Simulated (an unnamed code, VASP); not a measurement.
Zr: VASP beside the unnamed code

```
Zr
1.0
     3.23110    0.00000    0.00000
    -1.61555    2.79821    0.00000
     0.00000    0.00000   23.76270
Zr
4
Direct
  0.83333 0.16667 0.34113
  0.16667 0.83333 0.44338
  0.83333 0.16667 0.55662
  0.16667 0.83333 0.65887
```

Alike in both runs: functional PBE; k mesh 15 × 15 × 1; occupations fermi-dirac, width 0.08 eV; no spin polarisation.

The unnamed code relaxed the structure, and its values are those at the end. VASP's run is a single point on that final structure, the one shown.

|  | VASP | unnamed code |
| --- | --- | --- |
| version | VASP 6.6.1 | unnamed code |
| potentials or method | VASP PAW PBE potentials, release 64 (Zr_sv) | PAW with the unnamed code's default frozen-core files, scalar-relativistic |
| plane-wave cutoff (eV) | 520 | 420 |
| valence electrons in the cell | 48 | 48 |

```csv
,VASP,unnamed code,unnamed code less VASP
rms of the force components (eV/Å),0.005,0.004,-0.0002
```

With one functional, cell and mesh, what is left measures potentials, basis and numerics. The unnamed code's warnings: stress scf threshold loose.

Run times:

|  | VASP | unnamed code |
| --- | --- | --- |
| wall time | not given | 79 s |
| run on | 1 core | 1 thread |
| processor | AMD EPYC 7R13 (Zen 3) | Intel Xeon Platinum 8488C (Sapphire Rapids) |
| launch command | `mpirun -np 1 vasp_std > vasp.out` | `dft run input.yaml --threads 1 --pin off --max-ram 3584MiB --backend cpu --events-out ev --progress --plain --runs-dir out` |

Each time is that of a single run on a host shared with other jobs, which can slow it. The unnamed code's time covers its whole relaxation, of 5 steps. The unnamed code was a development build.
